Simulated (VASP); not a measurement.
Runs of VASP 6.6.1 on PtS2. The structure is that of space group P-3m1 (No. 164), or close to it. The cells are those of the table. 

```csv
level,cell,k mesh,smearing,grid for exact exchange (PRECFOCK),screening parameter,gap on the mesh (eV),largest force (eV/Å)
PBE,"a = 3.680, b = 3.680, c = 29.685 Å, angles 90.0, 90.0, 120.0°, 3 atoms",12 × 12 × 1,fermi-dirac 0.02 eV,-,-,1.56,(a)
PBE,"a = 3.538, b = 3.538, c = 29.685 Å, angles 90.0, 90.0, 120.0°, 3 atoms",12 × 12 × 1,fermi-dirac 0.02 eV,-,-,1.83,0.08
PBE,"a = 3.538, b = 3.565, c = 29.685 Å, angles 90.0, 90.0, 119.8°, 3 atoms",12 × 12 × 1,fermi-dirac 0.02 eV,-,-,1.78,0.08
r2SCAN,"a = 3.538, b = 3.538, c = 29.685 Å, angles 90.0, 90.0, 120.0°, 3 atoms",12 × 12 × 1,gaussian 0.01 eV,-,-,2.05,0.01
HSE06,"a = 3.538, b = 3.538, c = 29.685 Å, angles 90.0, 90.0, 120.0°, 3 atoms",6 × 6 × 1,gaussian 0.01 eV,Normal,0.2079 1/Å,(b),(c)
```

Alike in all rows: task single point; potentials or basis VASP PAW PBE potentials, release 64 (Pt, S); no spin polarisation; cutoff (eV) 520.

Problem. Fill in the values left out.

Solution. (a) 0.04; (b) 2.93; (c) 0.33.

Caveats: spin-orbit coupling is left out, which moves the levels of the heavy elements; the PAW data sets were made with another functional, which shifts forces and pressure a little (some runs).

A k mesh can miss the band edges, and the runs leave out spin-orbit coupling on Pt.

Wall time of the runs with 3 atoms in the input: PBE single point (3 runs), 1.7 to 3.8 min each on one MPI rank of Intel Xeon 6975P-C (Granite Rapids); r2SCAN single point, 7.4 min on one MPI rank of Intel Xeon 6975P-C (Granite Rapids); HSE06 single point, 23 min on one MPI rank of Intel Xeon Platinum 8488C (Sapphire Rapids). Launch command: `mpirun -np 1 vasp_std > vasp.out`. This isn't a like-for-like benchmark. The hosts were shared with other jobs.
